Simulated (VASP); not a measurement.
Write the native input for VASP 6.6.1 that does the following.

```yaml
Task: single point
Functional: PBEsol
Potentials_or_basis: VASP PAW PBE potentials, release 64 (Re)
Cutoff: 600 eV
k_mesh: 18 × 18 × 10
Occupations: gaussian, width 0.1 eV
Spin: no spin polarisation
Dipole_correction: no
Further_INCAR_settings: ALGO = Normal; EDIFF = 1e-06; NBANDS = 14
```

The structure of Re lies in POSCAR:

```
Re
1.0
    2.7503792659      0.0000000000      0.0000000000
   -1.3751896329      2.3818983143      0.0000000000
    0.0000000000      0.0000000000      4.4431562520
Re
2
Direct
    0.3333333333      0.6666666667      0.2500000000
    0.6666666667      0.3333333333      0.7500000000
```

One way to write it, as run:

INCAR

```
SYSTEM = Re
  PREC = Accurate
  ENCUT = 600
  EDIFF = 1E-6
  ISMEAR = 0
  SIGMA = 0.1
  LREAL = .FALSE.
  LASPH = .TRUE.
  NELM = 120
  ALGO = Normal
  ISIF = 2
  LWAVE = .FALSE.
  LCHARG = .FALSE.
  GGA = PS
  NBANDS = 14
  GGA_COMPAT = .FALSE.
```

KPOINTS

```
regular mesh
0
G
  18 18 10
  0 0 0
```

Potentials or basis: VASP PAW PBE potentials, release 64 (Re).

Run with:

```console
$ cat potpaw_PBE.64/Re/POTCAR > POTCAR
$ mpirun -np 1 vasp_std > vasp.out
```

Results of the run:

| Item | Value |
| --- | --- |
| Pressure | 0.1 GPa |
| Band gap on the k mesh | zero (bands 7 and 8 overlap by 3.23 eV) |

Caveat: the PAW data sets were made with another functional, which shifts forces and pressure a little; spin-orbit coupling is left out, which moves the levels of the heavy elements.

Wall time 110 s on 1 thread of Intel Xeon 8259CL (shared host), peak memory 0.23 GiB.
